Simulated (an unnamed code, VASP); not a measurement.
# SnGeTe2 in VASP and in the unnamed code

```
Ge Sn Te
1.0
     2.18097    1.25918    7.14793
    -2.18097    1.25918    7.14793
     0.00000   -2.51836    7.14793
Ge Sn Te
1 1 2
Direct
  0.00000 0.00000 0.00000
  0.50000 0.50000 0.50000
  0.25579 0.25579 0.25579
  0.74421 0.74421 0.74421
```

Alike in both runs: task single point; functional r2SCAN; k mesh 6 × 6 × 6; no spin polarisation.

|  | VASP | unnamed code |
| --- | --- | --- |
| version | VASP 6.6.1 | unnamed code |
| potentials or method | VASP PAW PBE potentials, release 64 (Ge_d, Sn_d, Te) | plane waves, PAW |
| plane-wave cutoff (eV) | 520 | 500 |
| occupations | gaussian, width 0.01 eV | fixed |
| valence electrons in the cell | 40 | 60 |

|  | VASP | unnamed code | unnamed code less VASP |
| --- | --- | --- | --- |
| gap on the k mesh at the Fermi level (eV) | 0.25 | 0.25 | +0.001 |
| pressure (GPa) | 0.0 | 0.0 | +0.01 |

VASP's potentials were made for PBE, not for r2SCAN. VASP's potentials hold 40 valence electrons a cell and the unnamed code's 60, so a difference there can come from the potentials and not from the codes.

Neither program's run includes spin-orbit coupling.

Run times:

|  | VASP | unnamed code |
| --- | --- | --- |
| wall time | not given | 10 s |
| run on | 1 core | 2 threads |
| processor | Intel Xeon 6975P-C (Granite Rapids) | Arm Neoverse V1 |
| launch command | `mpirun -np 1 vasp_std > vasp.out` | `dft run input.yaml --threads 2 --pin off --max-ram 2764MiB --backend cpu --events-out ev --progress --plain --runs-dir out` |

Each time is that of a single run on a shared host, so it is rough. A time includes anything else that the run computed. The unnamed code was a development build. These times show the scale of the cost.
